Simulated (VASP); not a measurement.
Set up this calculation in VASP 6.6.1, as the native input.

| Quantity | Value |
| --- | --- |
| Task | single point |
| Functional | PBE |
| Potentials or basis | VASP PAW PBE potentials, release 64 (Li_sv, B, Pt) |
| Cutoff | 520 eV |
| k mesh | 6 × 6 × 4 |
| Occupations | gaussian, width 0.1 eV |
| Spin | no spin polarisation |
| Dipole correction | no |
| Further INCAR settings | ALGO = Normal; EDIFF = 1e-06; NBANDS = 19 |

The structure of LiB3Pt lies in POSCAR:

```
LiB3Pt
1.0
    3.4598382000      0.0000000000      0.0000000000
   -1.7299191000      2.9963077800      0.0000000000
    0.0000000000      0.0000000000      4.8647599300
Li B Pt
1 3 1
Direct
    0.0000000000      0.0000000000      0.5000000000
    0.5000000000      0.0000000000      0.5000000000
    0.0000000000      0.5000000000      0.5000000000
    0.5000000000      0.5000000000      0.5000000000
    0.0000000000      0.0000000000      0.0000000000
```

The cell was generated, and may not be a known phase.

The input as run:

INCAR

```
SYSTEM = LiB3Pt
ALGO = Normal
EDIFF = 1E-6
ENCUT = 520
GGA = PE
ISIF = 2
ISMEAR = 0
LASPH = .True.
LCHARG = .False.
LREAL = .False.
LWAVE = .False.
NBANDS = 19
NELM = 100
PREC = Accurate
SIGMA = 0.1
```

KPOINTS

```
k-points
0
Gamma
  6 6 4
  0 0 0
```

Potentials or basis: VASP PAW PBE potentials, release 64 (Li_sv, B, Pt).

Command:

```console
$ cat potpaw_PBE.64/Li_sv/POTCAR potpaw_PBE.64/B/POTCAR potpaw_PBE.64/Pt/POTCAR > POTCAR
$ mpirun -np 1 vasp_std > vasp.out
```

Results of the run:

```json
{
  "Band gap on the k mesh": "zero (bands 11 and 12 overlap by 1.62 eV)"
}
```

Caveat: spin-orbit coupling is left out, which moves the levels of the heavy elements.

Run time: 20 s on 1 thread of Intel Xeon 8481C, on a shared host, peak memory 0.18 GiB.
